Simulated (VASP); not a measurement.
# Cu (Fm-3m) in VASP: relaxation of cell and atoms with PBE

Aim: the relaxation of cell and atoms of Cu with PBE.

All numbers are computed with VASP 6.6.1; they aren't measurements. Logs are shortened: lines on timing, memory, paths and dates and some standing lists are left out, and cuts for length are marked.

## Step 1: The cell of the first run

It takes space group Fm-3m (No. 225, cubic). Conventional cell: a = 3.582 Å, b = 3.582 Å, c = 3.582 Å, α = 90.00°, β = 90.00°, γ = 90.00°. Cu (site symmetry m-3m) has 12 Cu at 2.53 Å within 3.3 Å.

## Step 2: Relaxation of cell and atoms, PBE

File INCAR:

```
PREC = Accurate ; ENCUT = 600
EDIFF = 1E-7 ; ISMEAR = 1
SIGMA = 0.2 ; LREAL = False
LASPH = True ; NELM = 120
ALGO = Normal ; ISIF = 3
LWAVE = False ; LCHARG = False
GGA = PE ; IBRION = 2
NSW = 100 ; EDIFFG = -0.002
GGA_COMPAT = False ; NELMIN = 4
```

File KPOINTS:

```
Automatic mesh
0
Gamma
  20 20 20
```

File POSCAR:

```
Cu
1.0
    0.0000000000      1.7909550000      1.7909550000
    1.7909550000      0.0000000000      1.7909550000
    1.7909550000      1.7909550000      0.0000000000
Cu
1
Direct
    0.0000000000      0.0000000000      0.0000000000
```

Potentials or basis: VASP PAW PBE potentials, release 64 (Cu).

Run with:

```console
> cat potpaw_PBE.64/Cu/POTCAR > POTCAR
> mpirun -np 1 vasp_std > vasp.out
```

OUTCAR:

```text
PREC = Accurate
   ENCUT = 600
   EDIFF = 1E-7
   ISMEAR = 1
   LREAL = False
   LASPH = True
   NELM = 120
   ISIF = 3
   GGA = PE
   IBRION = 2
   NSW = 100
   EDIFFG = -0.002
   NELMIN = 4

 ion  position               nearest neighbor table
   1  0.000  0.000  0.000-

  LATTYP: Found a face centered cubic cell.
 ALAT       =     3.5819100000

  Lattice vectors:

 A1 = (   0.0000000000,   1.7909550000,   1.7909550000)
 A2 = (   1.7909550000,   0.0000000000,   1.7909550000)
 A3 = (   1.7909550000,   1.7909550000,   0.0000000000)

Analysis of symmetry for initial positions (statically):
=====================================================================
 Subroutine PRICEL returns:
 Original cell was already a primitive cell.

 Routine SETGRP: Setting up the symmetry group for a
 face centered cubic supercell.

 Subroutine GETGRP returns: Found 48 space group operations
 (whereof 48 operations were pure point group operations)
 out of a pool of 48 trial point group operations.

The static configuration has the point symmetry O_h .

Analysis of symmetry for dynamics (positions and initial velocities):
=====================================================================
 Subroutine PRICEL returns:
 Original cell was already a primitive cell.

 Routine SETGRP: Setting up the symmetry group for a
 face centered cubic supercell.

 Subroutine GETGRP returns: Found 48 space group operations
 (whereof 48 operations were pure point group operations)
 out of a pool of 48 trial point group operations.

The dynamic configuration has the point symmetry O_h .

 Subroutine INISYM returns: Found 48 space group operations
 (whereof 48 operations are pure point group operations),
 and found     1 'primitive' translations

----------------------------------------------------------------------------------------

                                     Primitive cell

  volume of cell :      11.4890

  direct lattice vectors                    reciprocal lattice vectors
     0.000000000  1.790955000  1.790955000    -0.279180661  0.279180661  0.279180661
     1.790955000  0.000000000  1.790955000     0.279180661 -0.279180661  0.279180661
     1.790955000  1.790955000  0.000000000     0.279180661  0.279180661 -0.279180661

  length of vectors
     2.532792851  2.532792851  2.532792851     0.483555089  0.483555089  0.483555089

  position of ions in fractional coordinates (direct lattice)
     0.000000000  0.000000000  0.000000000

  ion indices of the primitive-cell ions
   primitive index   ion index
                 1           1

----------------------------------------------------------------------------------------

 KPOINTS: Automatic mesh

Automatic generation of k-mesh.
 Grid dimensions read from file:
 generate k-points for:   20   20   20

 Generating k-lattice:

  Cartesian coordinates                     Fractional coordinates (reciprocal lattice)
    -0.013959033  0.013959033  0.013959033     0.050000000  0.000000000  0.000000000
     0.013959033 -0.013959033  0.013959033     0.000000000  0.050000000  0.000000000
     0.013959033  0.013959033 -0.013959033     0.000000000  0.000000000  0.050000000

  Length of vectors
     0.024177754  0.024177754  0.024177754

  Shift w.r.t. Gamma in fractional coordinates (k-lattice)
     0.000000000  0.000000000  0.000000000

 Subroutine IBZKPT returns following result:
 ===========================================

 Found    256 irreducible k-points:

 Following reciprocal coordinates:
            Coordinates               Weight
  0.000000  0.000000  0.000000      1.000000
  0.050000  0.000000  0.000000      8.000000
  0.100000  0.000000  0.000000      8.000000
  0.150000  0.000000  0.000000      8.000000
  0.200000  0.000000  0.000000      8.000000
  0.250000  0.000000  0.000000      8.000000
[... 16 lines left out ...]
 -0.400000  0.050000  0.000000     24.000000
 -0.350000  0.050000  0.000000     24.000000
 [... further k-points ...]
   k-points           NKPTS =    256   k-points in BZ     NKDIM =    256   number of bands    NBANDS=      9
   number of dos      NEDOS =    301   number of ions     NIONS =      1
   total plane-waves  NPLWV =   8000
   dimension x,y,z NGX =    20 NGY =   20 NGZ =   20
   dimension x,y,z NGXF=    40 NGYF=   40 NGZF=   40
   ions per type =               1
   NGX,Y,Z   is equivalent  to a cutoff of  13.13, 13.13, 13.13 a.u.
   NGXF,Y,Z  is equivalent  to a cutoff of  26.25, 26.25, 26.25 a.u.
 SYSTEM =  unknown system
   PREC   = accura    normal or accurate (medium, high low for compatibility)
   ISTART =      0    job   : 0-new  1-cont  2-samecut
   ICHARG =      2    charge: 1-file 2-atom 10-const
   ISPIN  =      1    spin polarized calculation?
   LNONCOLLINEAR =      F non collinear calculations
   LSORBIT =      F    spin-orbit coupling
   LASPH  =      T    aspherical Exc in radial PAW
   ENCUT  =  600.0 eV  44.10 Ry    6.64 a.u.   5.06  5.06  5.06*2*pi/ulx,y,z
   NELM   =    120;   NELMIN=  4; NELMDL= -5     # of ELM steps
   EDIFF  = 0.1E-06   stopping-criterion for ELM
   LREAL  =      F    real-space projection
   EDIFFG = -.2E-02   stopping-criterion for IOM
   NSW    =    100    number of steps for IOM
   IBRION =      2    ionic relax: 0-MD 1-quasi-New 2-CG
   NFREE  =      1    steps in history (QN), initial steepest desc. (CG)
   ISIF   =      3    stress and relaxation
   ISYM   =      2    0-nonsym 1-usesym 2-fastsym
   POTIM  = 0.5000    time-step for ionic-motion
   TEBEG  =    0.0;   TEEND  =   0.0 temperature during run
   PSTRESS=    0.0 pullay stress
   NELECT =      11.0000    total number of electrons
   NUPDOWN=      -1.0000    fix difference up-down
   EMIN   =  10.00;   EMAX   =-10.00  energy-range for DOS
   EFERMI =   0.00;   METHOD = LEGACY
   ISMEAR =     1;   SIGMA  =   0.20  broadening in eV -4-tet -1-fermi 0-gaus
   EFERMI_NEDOS =   21; number of points for ismear=-14 and -15
   IALGO  =     38    algorithm
   IMIX   =      4    mixing-type and parameters
     AMIX     =   0.40;   BMIX     =  1.00
     AMIX_MAG =   1.60;   BMIX_MAG =  1.00
  volume/ion in A,a.u.               =      11.49        77.53
  Fermi-wavevector in a.u.,A,eV,Ry     =   1.613533  3.049134 35.422593  2.603487
  Thomas-Fermi vector in A             =   2.708587
   LORBIT       =      0    0 simple, 1 ext, 2 COOP (PROOUT), +10 PAW based schemes
   GGA     = PE    functional components
   LHFCALC =     F    Hartree Fock is set to
   AEXX    =    0.0000 exact exchange contribution
   IVDW    =     0    specifies the selected vdW correction
   LEPSILON=     F    determine dielectric tensor
   LRPA    =     F    only Hartree local field effects (RPA)
 conjugate gradient relaxation of ions
 non-spin polarized calculation
 Methfessel and Paxton  Order N= 1 SIGMA  =   0.20
  energy-cutoff  :      600.00
  volume of cell :       11.49
 maximum number of plane-waves:       392
   NGX = 11   NGY = 11   NGZ = 11

--------------------------------------- Ionic step        1  -------------------------------------------

 number of electron      11.0000011 magnetization

 Free energy of the ion-electron system (eV)
  ---------------------------------------------------
  ext. energy  EPLUGINS =         0.00000000
  ---------------------------------------------------
  free energy    TOTEN  =        -3.71815390 eV

  energy without entropy =       -3.71830286  energy(sigma->0) =       -3.71820356

------------------------ aborting loop because EDIFF is reached ----------------------------------------

  FORCE on cell =-STRESS in cart. coord.  units (eV):
  Direction    XX          YY          ZZ          XY          YZ          ZX
  --------------------------------------------------------------------------------------
  -------------------------------------------------------------------------------------
  Total        0.4872106      0.4872106      0.4872106     -0.0000000      0.0000000      0.0000000
  in kB       67.9427809     67.9427809     67.9427809     -0.0000000      0.0000000      0.0000000
  external PRESSURE =      67.9427809 kB  Pullay stress =       0.0000000 kB
[... 55 lines left out ...]
  energy  without entropy=       -3.7254869045  energy(sigma->0) =       -3.72543804

--------------------------------------- Ionic step        3  -------------------------------------------

 number of electron      10.9999996 magnetization

 Free energy of the ion-electron system (eV)
  ---------------------------------------------------
  ext. energy  EPLUGINS =         0.00000000
  ---------------------------------------------------
  free energy    TOTEN  =        -3.72866608 eV

  energy without entropy =       -3.72874425  energy(sigma->0) =       -3.72869214

 E-fermi :   7.3529     XC(G=0): -12.6295

 val. band max:        7.3352270874   @ k =   0.5000   0.2500   0.1000
 cond. band min:       7.4005564553   @ k =   0.5000   0.3500   0.1500
 fundamental gap:      0.0653293679
 Fermi energy:         7.3528814916

 k-point     1 :       0.0000    0.0000    0.0000
  band No.  band energies     occupation
      1      -1.8439      2.00000
      2       4.4075      2.00000
      3       4.4075      2.00000
      4       4.4075      2.00000
      5       5.2087      2.00000
      6       5.2087      2.00000
      7      29.8422      0.00000
      8      32.3584      0.00000
      9      32.3584      0.00000
[... 265 lines left out ...]
 k-point    24 :      -0.3500    0.0500    0.0000
  band No.  band energies     occupation
      1       1.9366      2.00000
      2       4.4335      2.00000
      3       4.4723      2.00000
      4       4.6089      2.00000
      5       5.5167      2.00000
      6       5.7939      2.00000
      7      14.5657      0.00000
      8      26.9841      0.00000
      9      29.3840      0.00000

 [... further k-points ...]

------------------------ aborting loop because EDIFF is reached ----------------------------------------

  FORCE on cell =-STRESS in cart. coord.  units (eV):
  Direction    XX          YY          ZZ          XY          YZ          ZX
  --------------------------------------------------------------------------------------
  -------------------------------------------------------------------------------------
  Total        0.0013269      0.0013269      0.0013269     -0.0000000      0.0000000     -0.0000000
  in kB        0.1770398      0.1770398      0.1770398     -0.0000000      0.0000000     -0.0000000
  external PRESSURE =       0.1770398 kB  Pullay stress =       0.0000000 kB
[... 16 lines left out ...]
  FREE ENERGIE OF THE ION-ELECTRON SYSTEM (eV)
  ---------------------------------------------------
  free  energy   TOTEN  =        -3.7286660849 eV

  energy  without entropy=       -3.7287442465  energy(sigma->0) =       -3.72869214

 reached required accuracy - stopping structural energy minimisation
```

Run time: 56 s. Hardware: 1 thread of Intel Xeon 8481C, shared host; peak memory 0.16 GiB.

Results:

- Free energy: -3.7287 eV
- Relaxed volume: 12.01 Å³/atom
- Relaxed cell: a = 2.570 Å, b = 2.570 Å, c = 2.570 Å, α = 60.00°, β = 60.00°, γ = 60.00°
- Space group after relaxing (to 0.1 Å): Fm-3m (No. 225)
- Energy gained by relaxing: 10.5 meV/atom
- Ionic steps: 3
- Pressure after relaxing: 0.0 GPa
- Band gap on the k mesh: zero (an odd number of electrons rules out a gap without spin polarisation)

Step by step:
```csv
step,energy change (eV),largest force (eV/Å),pressure (GPa),volume (Å³)
1,0.0000,0.0000,6.79,11.49
2,-0.0073,0.0000,-3.26,12.32
3,-0.0105,0.0000,0.02,12.01
```

Final structure:
```
Cu
1.0
     0.00000    1.81753    1.81753
     1.81753    0.00000    1.81753
     1.81753    1.81753    0.00000
Cu
1
Cartesian
  0.0000 0.0000 0.0000
```

Levels at points of the mesh, in eV from the Fermi level:
| k point | band 4 | band 5 | band 6 | band 7 | band 8 | band 9 |
| --- | --- | --- | --- | --- | --- | --- |
| (0.00, 0.00, 0.00) | -2.95 | -2.14 | -2.14 | 22.49 | 25.01 | 25.01 |
| (0.50, 0.00, 0.00) | -1.59 | -1.59 | -0.93 | 3.70 | 20.99 | 21.84 |
| (0.50, 0.50, 0.00) | -1.45 | -1.45 | 1.54 | 7.03 | 12.98 | 12.98 |

The gap in the log of VASP goes by the Fermi energy; the results here count the filled bands.